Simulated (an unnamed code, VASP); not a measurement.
**AlN in VASP and in the unnamed code**

Contents of INCAR:

```
  ALGO = Normal
  EDIFF = 1E-6
  ENCUT = 600
  GGA = PS
  GGA_COMPAT = F
  ISIF = 2
  ISMEAR = -1
  LASPH = T
  LCHARG = F
  LREAL = F
  LWAVE = F
  NBANDS = 11
  NELM = 120
  PREC = Accurate
  SIGMA = 0.02
```

File KPOINTS:

```
k-points
0
Gamma
  8 8 8
```

Contents of POSCAR:

```
AlN
1.0
    0.0328166667      1.9854083333      1.9854083333
    1.9854083333      0.0328166667      1.9854083333
    1.9854083333      1.9854083333      0.0328166667
Al N
1 1
Direct
    0.0000000000      0.0000000000      0.0000000000
    0.5000000000      0.5000000000      0.5000000000
```

Input for the unnamed code:

```yaml
crystal:
  lattice:
    - [0.03281666666666666, 1.9854083333333334, 1.9854083333333334]
    - [1.9854083333333334, 0.03281666666666666, 1.9854083333333334]
    - [1.9854083333333334, 1.9854083333333334, 0.03281666666666666]
  atoms:
    - { symbol: Al, position: [0.0, 0.0, 0.0] }
    - { symbol: "N", position: [0.5, 0.5, 0.5] }
basis:
  ecutwfc: 520.0
kpoints:
  mp_grid:
    grid: [8, 8, 8]
hamiltonian:
  xc: pbesol
  pseudopotentials:
    kind: paw
scf:
  occupations:
    method: fermi_dirac
    width: 0.02
output:
  stress: true
```

Alike in both runs: task single point; functional PBEsol; k mesh 8 × 8 × 8; occupations fermi-dirac, width 0.02 eV; no spin polarisation.

```csv
,VASP,unnamed code
version,VASP 6.6.1,unnamed code
potentials or method,"VASP PAW PBE potentials, release 64 (Al, N), cutoff 600 eV","plane waves, PAW"
valence electrons in the cell,8,8
```

```tsv
	VASP	unnamed code	unnamed code less VASP
pressure (GPa)	24.8	24.9	+0.18
traceless stress, the component that is largest in VASP (GPa)	-5.94	-5.93	+0.010
```

VASP's potentials were made for PBE, not for PBEsol.
